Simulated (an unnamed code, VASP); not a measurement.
**One calculation of B2AsN, two programs**

```
CELL_PARAMETERS angstrom
1.48978 0.83682 4.95124
-1.53014 0.90673 4.95124
0.04036 -1.74355 4.95124
ATOMIC_POSITIONS crystal
N 0.01712 0.98384 0.01171
As 0.49891 0.49902 0.50048
B 0.61527 0.66806 0.62748
B 0.11871 0.09909 0.11033
```

Change from the starting cell: shear_xy strain -4.6%.

Alike in both runs: task single point; functional r2SCAN; k mesh 10 × 10 × 10; occupations fermi-dirac, width 0.02 eV; no spin polarisation.

```csv
,VASP,unnamed code
version,VASP 6.6.1,unnamed code
potentials or method,"VASP PAW PBE potentials, release 64 (N, As, B)","plane waves, PAW"
plane-wave cutoff (eV),520,500
valence electrons in the cell,16,26
```

The unnamed code gave:

| Quantity | Value |
| --- | --- |
| pressure (GPa) | 1.3 |
| traceless stress, the component that is largest in VASP (GPa) | 3.36 |
| rms of the force components (eV/Å) | 0.002 |

**Question.** Which values does VASP return?

**Answer.** Pressure (GPa): 2.1; traceless stress, the component that is largest in VASP (GPa): 3.30; rms of the force components (eV/Å): 0.021.

VASP's potentials were made for PBE, not for r2SCAN. Atom by atom the forces differ by 0.020 eV/Å (rms over components). VASP's potentials hold 16 valence electrons a cell and the unnamed code's 26, so a difference there can come from the potentials and not from the codes.

Time and hardware:

|  | VASP | unnamed code |
| --- | --- | --- |
| wall time | not given | 24 s |
| run on | 1 core | 4 threads |
| processor | Intel Xeon 6975P-C (Granite Rapids) | not recorded |
| launch command | `mpirun -np 1 vasp_std > vasp.out` | `dft run input.yaml --threads 4 --pin off --max-ram 3686MiB --backend cpu --events-out ev --progress --plain --runs-dir out` |

Each run was timed once on a shared host, so it is rough. A run may also have computed things that aren't shown. The unnamed code was a development build. These times show the scale of the cost.
